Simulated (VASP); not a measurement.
# FeNi (Cmmm) in VASP: single point with PBEsol

Aim: the single point of FeNi with PBEsol.

All numbers are computed with VASP 6.6.1; they aren't measurements. Logs are shortened: lines on timing, memory, paths and dates and some standing lists are left out, and cuts for length are marked.

## 1. The cell of the first run

The structure is orthorhombic, space group Cmmm (No. 65). Conventional cell: a = 2.874 Å, b = 3.963 Å, c = 3.949 Å, α = 90.00°, β = 90.00°, γ = 90.00°. Within 3.2 Å of Fe (site symmetry mmm) lie 8 Ni at 2.44 to 2.80 Å and 6 Fe at 2.45 to 2.87 Å. Ni (site symmetry mmm) has 8 Fe at 2.44 to 2.80 Å and 6 Ni at 2.45 to 2.87 Å within 3.2 Å.

## 2. Single point, PBEsol, collinear spin, ferromagnetic start

Input file INCAR:

```
SYSTEM = FeNi
ALGO = Normal ; EDIFF = 1E-6
ENCUT = 600 ; GGA = PS
GGA_COMPAT = .False. ; ISIF = 2
ISMEAR = 0 ; ISPIN = 2
LASPH = .True. ; LCHARG = .True.
LELF = .True. ; LMAXMIX = 4
LORBIT = 11 ; LREAL = .False.
LVHAR = .True. ; LWAVE = .False.
MAGMOM = 4 2 ; NBANDS = 20
NELM = 200 ; PREC = Accurate
SIGMA = 0.1
```

Input file KPOINTS:

```
k-points
0
Gamma
  8 8 4
  0 0 0
```

Input file POSCAR:

```
FeNi
1.0
    1.4370160000     -1.9813120000      0.0000000000
    1.4370160000      1.9813120000      0.0000000000
    0.0000000000      0.0000000000      3.9492880000
Fe Ni
1 1
Direct
    0.0000000000      0.0000000000      0.0000000000
    0.5000000000      0.5000000000      0.5000000000
```

Potentials or basis: VASP PAW PBE potentials, release 64 (Fe, Ni).

The run is started by

```
cat potpaw_PBE.64/Fe/POTCAR potpaw_PBE.64/Ni/POTCAR > POTCAR
mpirun -np 1 vasp_std > vasp.out
```

OUTCAR:

```text
SYSTEM = FeNi
   EDIFF = 1E-6
   ENCUT = 600
   GGA = PS
   ISIF = 2
   ISMEAR = 0
   ISPIN = 2
   LASPH = .True.
   LORBIT = 11
   LREAL = .False.
   NELM = 200
   PREC = Accurate

 ion  position               nearest neighbor table
   1  0.000  0.000  0.000-   2 2.44   2 2.44   2 2.44   2 2.44   2 2.80   2 2.80   2 2.80   2 2.80

   2  0.500  0.500  0.500-   1 2.44   1 2.44   1 2.44   1 2.44   1 2.80   1 2.80   1 2.80   1 2.80

  LATTYP: Found a base centered orthorhombic cell.
 ALAT       =     2.8740320000
 B/A-ratio  =     1.3787682253
 C/A-ratio  =     1.3741280542

  Lattice vectors:

 A1 = (   1.4370160000,  -1.9813120000,   0.0000000000)
 A2 = (   1.4370160000,   1.9813120000,   0.0000000000)
 A3 = (   0.0000000000,   0.0000000000,   3.9492880000)

Analysis of symmetry for initial positions (statically):
=====================================================================
 Subroutine PRICEL returns:
 Original cell was already a primitive cell.

 Routine SETGRP: Setting up the symmetry group for a
 base centered orthorhombic supercell.

 Subroutine GETGRP returns: Found  8 space group operations
 (whereof  8 operations were pure point group operations)
 out of a pool of  8 trial point group operations.

The static configuration has the point symmetry D_2h.

Analysis of symmetry for dynamics (positions and initial velocities):
=====================================================================
 Subroutine PRICEL returns:
 Original cell was already a primitive cell.

 Routine SETGRP: Setting up the symmetry group for a
 base centered orthorhombic supercell.

 Subroutine GETGRP returns: Found  8 space group operations
 (whereof  8 operations were pure point group operations)
 out of a pool of  8 trial point group operations.

The dynamic configuration has the point symmetry D_2h.

Analysis of structural, dynamic, and magnetic symmetry:
=====================================================================
 Subroutine PRICEL returns:
 Original cell was already a primitive cell.

 Routine SETGRP: Setting up the symmetry group for a
 base centered orthorhombic supercell.

 Subroutine GETGRP returns: Found  8 space group operations
 (whereof  8 operations were pure point group operations)
 out of a pool of  8 trial point group operations.

The overall configuration has the point symmetry D_2h.

 Subroutine INISYM returns: Found  8 space group operations
 (whereof  8 operations are pure point group operations),
 and found     1 'primitive' translations

----------------------------------------------------------------------------------------

                                     Primitive cell

  volume of cell :      22.4886

  direct lattice vectors                    reciprocal lattice vectors
     1.437016000 -1.981312000  0.000000000     0.347943238 -0.252358033  0.000000000
     1.437016000  1.981312000  0.000000000     0.347943238  0.252358033  0.000000000
     0.000000000  0.000000000  3.949288000     0.000000000  0.000000000  0.253210199

  length of vectors
     2.447572721  2.447572721  3.949288000     0.429824469  0.429824469  0.253210199

  position of ions in fractional coordinates (direct lattice)
     0.000000000  0.000000000  0.000000000
     0.500000000  0.500000000  0.500000000

  ion indices of the primitive-cell ions
   primitive index   ion index
                 1           1
                 2           2

----------------------------------------------------------------------------------------

 KPOINTS: k-points

Automatic generation of k-mesh.
 Grid dimensions read from file:
 generate k-points for:    8    8    4

 Generating k-lattice:

  Cartesian coordinates                     Fractional coordinates (reciprocal lattice)
     0.043492905 -0.031544754  0.000000000     0.125000000  0.000000000  0.000000000
     0.043492905  0.031544754  0.000000000     0.000000000  0.125000000  0.000000000
     0.000000000  0.000000000  0.063302550     0.000000000  0.000000000  0.250000000

  Length of vectors
     0.053728059  0.053728059  0.063302550

  Shift w.r.t. Gamma in fractional coordinates (k-lattice)
     0.000000000  0.000000000  0.000000000

 Subroutine IBZKPT returns following result:
 ===========================================

 Found     63 irreducible k-points:

 Following reciprocal coordinates:
            Coordinates               Weight
  0.000000  0.000000  0.000000      1.000000
  0.125000  0.000000  0.000000      4.000000
  0.250000  0.000000  0.000000      4.000000
  0.375000  0.000000  0.000000      4.000000
  0.500000  0.000000  0.000000      2.000000
  0.125000  0.125000  0.000000      2.000000
[... 16 lines left out ...]
  0.125000  0.000000  0.250000      8.000000
  0.250000  0.000000  0.250000      8.000000
 [... further k-points ...]
   k-points           NKPTS =     63   k-points in BZ     NKDIM =     63   number of bands    NBANDS=     20
   number of dos      NEDOS =    301   number of ions     NIONS =      2
   total plane-waves  NPLWV =  12800
   dimension x,y,z NGX =    20 NGY =   20 NGZ =   32
   dimension x,y,z NGXF=    40 NGYF=   40 NGZF=   64
   ions per type =               1   1
   NGX,Y,Z   is equivalent  to a cutoff of  13.58, 13.58, 13.47 a.u.
   NGXF,Y,Z  is equivalent  to a cutoff of  27.17, 27.17, 26.94 a.u.
 SYSTEM =  FeNi
   PREC   = accura    normal or accurate (medium, high low for compatibility)
   ISTART =      0    job   : 0-new  1-cont  2-samecut
   ICHARG =      2    charge: 1-file 2-atom 10-const
   ISPIN  =      2    spin polarized calculation?
   LNONCOLLINEAR =      F non collinear calculations
   LSORBIT =      F    spin-orbit coupling
   LASPH  =      T    aspherical Exc in radial PAW
   ENCUT  =  600.0 eV  44.10 Ry    6.64 a.u.   4.89  4.89  7.89*2*pi/ulx,y,z
   NELM   =    200;   NELMIN=  2; NELMDL= -5     # of ELM steps
   EDIFF  = 0.1E-05   stopping-criterion for ELM
   LREAL  =      F    real-space projection
   EDIFFG = 0.1E-04   stopping-criterion for IOM
   NSW    =      0    number of steps for IOM
   IBRION =     -1    ionic relax: 0-MD 1-quasi-New 2-CG
   NFREE  =      0    steps in history (QN), initial steepest desc. (CG)
   ISIF   =      2    stress and relaxation
   ISYM   =      2    0-nonsym 1-usesym 2-fastsym
   POTIM  = 0.5000    time-step for ionic-motion
   TEBEG  =    0.0;   TEEND  =   0.0 temperature during run
   PSTRESS=    0.0 pullay stress
   NELECT =      18.0000    total number of electrons
   NUPDOWN=      -1.0000    fix difference up-down
   EMIN   =  10.00;   EMAX   =-10.00  energy-range for DOS
   EFERMI =   0.00;   METHOD = LEGACY
   ISMEAR =     0;   SIGMA  =   0.10  broadening in eV -4-tet -1-fermi 0-gaus
   EFERMI_NEDOS =   21; number of points for ismear=-14 and -15
   IALGO  =     38    algorithm
   IMIX   =      4    mixing-type and parameters
     AMIX     =   0.40;   BMIX     =  1.00
     AMIX_MAG =   1.60;   BMIX_MAG =  1.00
  volume/ion in A,a.u.               =      11.24        75.88
  Fermi-wavevector in a.u.,A,eV,Ry     =   1.520003  2.872390 31.435043  2.310410
  Thomas-Fermi vector in A             =   2.628913
   LORBIT       =     11    0 simple, 1 ext, 2 COOP (PROOUT), +10 PAW based schemes
   GGA     = PS    functional components
   LHFCALC =     F    Hartree Fock is set to
   AEXX    =    0.0000 exact exchange contribution
   IVDW    =     0    specifies the selected vdW correction
   LEPSILON=     F    determine dielectric tensor
   LRPA    =     F    only Hartree local field effects (RPA)
 spin polarized calculation
 Gauss-broadening in eV      SIGMA  =   0.10
  energy-cutoff  :      600.00
  volume of cell :       22.49
 maximum number of plane-waves:       766
   NGX =  9   NGY =  9   NGZ = 15

 number of electron      17.9999997 magnetization       3.3466725

 Free energy of the ion-electron system (eV)
  ---------------------------------------------------
  ext. energy  EPLUGINS =         0.00000000
  ---------------------------------------------------
  free energy    TOTEN  =       -14.97213650 eV

  energy without entropy =      -14.96290095  energy(sigma->0) =      -14.96751873

 E-fermi :   7.4577     XC(G=0): -13.2801

 val. band max:        7.4483151257   @ k =  -0.3750   0.1250   0.5000
 cond. band min:       7.4637152824   @ k =   0.2500   0.2500   0.2500
 fundamental gap:      0.0154001567
 Fermi energy:         7.4576881867

 spin component 1

 k-point     1 :       0.0000    0.0000    0.0000
  band No.  band energies     occupation
      1      -1.4859      1.00000
      2       2.3043      1.00000
      3       3.7500      1.00000
      4       4.7334      1.00000
      5       4.8564      1.00000
      6       4.8682      1.00000
[... 12 lines left out ...]
     19      32.9404      0.00000
     20      33.7281      0.00000
[... 507 lines left out ...]
 k-point    24 :       0.2500    0.0000    0.2500
  band No.  band energies     occupation
      1       0.7857      1.00000
      2       3.1063      1.00000
      3       3.8597      1.00000
      4       4.3589      1.00000
      5       4.4194      1.00000
      6       4.7644      1.00000
[... 12 lines left out ...]
     19      31.5902      0.00000
     20      33.6688      0.00000

 [... further k-points ...]

 spin component 2

 k-point     1 :       0.0000    0.0000    0.0000
  band No.  band energies     occupation
      1      -1.3006      1.00000
      2       3.3795      1.00000
      3       4.9545      1.00000
      4       5.9962      1.00000
      5       6.3096      1.00000
      6       6.5714      1.00000
[... 12 lines left out ...]
     19      32.9248      0.00000
     20      34.2633      0.00000
[... 507 lines left out ...]
 k-point    24 :       0.2500    0.0000    0.2500
  band No.  band energies     occupation
      1       1.0309      1.00000
      2       4.0004      1.00000
      3       5.0610      1.00000
      4       5.3270      1.00000
      5       5.7667      1.00000
      6       6.3547      1.00000
[... 12 lines left out ...]
     19      31.9847      0.00000
     20      33.8837      0.00000

 [... further k-points ...]
[... 5 lines left out ...]
  --------------------------------------------------------------------------------------
  -------------------------------------------------------------------------------------
  Total       -0.2275572     -0.9023344     -1.1520641      0.0000000      0.0000000      0.0000000
  in kB      -16.2120516    -64.2857677    -82.0774683      0.0000000      0.0000000      0.0000000
  external PRESSURE =     -54.1917625 kB  Pullay stress =       0.0000000 kB

 VOLUME and BASIS-vectors are now :
 -----------------------------------------------------------------------------
  energy-cutoff  :      600.00
  volume of cell :       22.49
      direct lattice vectors                 reciprocal lattice vectors
     1.437016000 -1.981312000  0.000000000     0.347943238 -0.252358033  0.000000000
     1.437016000  1.981312000  0.000000000     0.347943238  0.252358033  0.000000000
     0.000000000  0.000000000  3.949288000     0.000000000  0.000000000  0.253210199

 POSITION                                       TOTAL-FORCE (eV/Angst)
 -----------------------------------------------------------------------------------
      0.00000      0.00000      0.00000        -0.000000      0.000000      0.000000
      1.43702      0.00000      1.97464         0.000000     -0.000000      0.000000
 -----------------------------------------------------------------------------------
    total drift:                                0.000000      0.000000      0.000000

  FREE ENERGIE OF THE ION-ELECTRON SYSTEM (eV)
  ---------------------------------------------------
  free  energy   TOTEN  =       -14.9721365037 eV

  energy  without entropy=      -14.9629009483  energy(sigma->0) =      -14.96751873

 total charge

# of ion       s       p       d       tot
------------------------------------------
    1        0.483   0.511   6.199   7.193
    2        0.509   0.522   8.321   9.352
--------------------------------------------------
tot          0.992   1.033  14.520  16.545

 magnetization (x)

# of ion       s       p       d       tot
------------------------------------------
    1       -0.000  -0.012   2.683   2.671
    2       -0.017  -0.045   0.725   0.664
--------------------------------------------------
tot         -0.017  -0.057   3.409   3.334
```

Wall time 91 s (1 thread of Intel Xeon 8481C, shared host); peak memory 0.18 GiB.

What came out:

```yaml
Free_energy: -14.9721 eV
Pressure: -5.4 GPa
Net_moment: 3.35 μB per cell
Site_moments: Fe +2.67; Ni +0.66 μB
Valence_electrons_inside_the_program's_atomic_spheres: Fe 7.19; Ni 9.35
```

Stress tensor (GPa, compression positive):
```
-1.62  0.00  0.00
 0.00 -6.43  0.00
 0.00  0.00 -8.21
```

Levels at points of the mesh, in eV from the Fermi level:
Spin up:
| k point | band 9 | band 10 | band 11 | band 12 | band 13 | band 14 |
| --- | --- | --- | --- | --- | --- | --- |
| (0.00, 0.00, 0.00) | -1.16 | -1.13 | -0.23 | 0.21 | 6.69 | 17.85 |
| (0.50, 0.00, 0.00) | -1.13 | -1.04 | 1.35 | 1.82 | 10.38 | 10.49 |
| (0.50, 0.50, 0.00) | -0.47 | -0.04 | 0.20 | 6.62 | 8.73 | 9.70 |
| (0.00, 0.00, 0.50) | -1.50 | -1.46 | -1.28 | -1.25 | 15.51 | 15.83 |
| (0.50, 0.00, 0.50) | -0.33 | -0.17 | -0.05 | 0.03 | 6.08 | 6.67 |
| (0.50, 0.50, 0.50) | -0.48 | -0.08 | 4.78 | 4.80 | 6.91 | 7.66 |
Spin down:
| k point | band 4 | band 5 | band 6 | band 7 | band 8 | band 9 | band 10 | band 11 |
| --- | --- | --- | --- | --- | --- | --- | --- | --- |
| (0.00, 0.00, 0.00) | -1.46 | -1.15 | -0.89 | -0.48 | -0.18 | 0.38 | 1.53 | 1.65 |
| (0.50, 0.00, 0.00) | -2.27 | -1.82 | -1.35 | -0.67 | -0.33 | 1.30 | 1.76 | 2.07 |
| (0.50, 0.50, 0.00) | -2.53 | 0.31 | 0.34 | 0.44 | 0.82 | 1.43 | 1.52 | 2.54 |
| (0.00, 0.00, 0.50) | -1.91 | -1.18 | -0.86 | -0.68 | -0.61 | -0.49 | 0.95 | 1.38 |
| (0.50, 0.00, 0.50) | -1.99 | -0.43 | -0.28 | 0.02 | 0.27 | 0.83 | 1.53 | 1.57 |
| (0.50, 0.50, 0.50) | -2.20 | -1.63 | -0.96 | -0.20 | 0.45 | 0.76 | 2.53 | 5.39 |

Caveat: the k points lie up to 0.40 Å⁻¹ apart; the PAW data sets were made with another functional, which shifts forces and pressure a little.
